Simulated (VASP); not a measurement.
Here is a VASP 6.6.1 calculation.

The input POSCAR:

```
AcS
1.0
    0.0338690497      3.3869049684      3.3869049684
    3.3869049684      0.0338690497      3.3869049684
    3.4207740181      3.4207740181      0.0000000000
Ac S
1 1
Direct
    0.0000000000      0.0000000000      0.0000000000
    0.2500000000      0.2500000000      0.2500000000
```

The input INCAR.step1:

```
PREC = Accurate
ENCUT = 520
ISMEAR = 0
SIGMA = 0.05
LREAL = F
LASPH = T
NELM = 100
NBANDS = 16
GGA = PE
ALGO = Normal
EDIFF = 1E-4
LWAVE = T
LCHARG = F
```

Contents of INCAR.step2:

```
PREC = Accurate
ENCUT = 520
EDIFF = 1E-6
ISMEAR = 0
SIGMA = 0.05
LREAL = F
LASPH = T
NELM = 100
ALGO = Normal
ISIF = 2
LWAVE = F
LCHARG = F
METAGGA = R2SCAN
LMIXTAU = T
NBANDS = 16
ISTART = 1
```

KPOINTS

```
regular mesh
0
Gamma
  10 10 10
```

Potentials or basis: VASP PAW PBE potentials, release 64 (Ac, S).

The run is started by

```bash
$ cat potpaw_PBE.64/Ac/POTCAR potpaw_PBE.64/S/POTCAR > POTCAR
$ cp INCAR.step1 INCAR
$ mpirun -np 1 vasp_std > vasp.out
$ cp INCAR.step2 INCAR
$ mpirun -np 1 vasp_std > vasp.out
```

(1) Predict the largest force.

(2) Estimate the band gap on the k mesh.

## Answers

(1) 0.141 eV/Å.

(2) zero (an odd number of electrons rules out a gap without spin polarisation).

Caveat: the PAW data sets were made with another functional, which shifts forces and pressure a little; spin-orbit coupling is left out, which moves the levels of the heavy elements; an odd number of electrons without spin polarisation forces a metal; a magnetic or distorted state may lie lower.

The r2SCAN single point behind this (2 atoms in its input) took 31 min of wall time on one MPI rank of AMD EPYC 7R43 (Zen 3). The host was shared with other jobs.
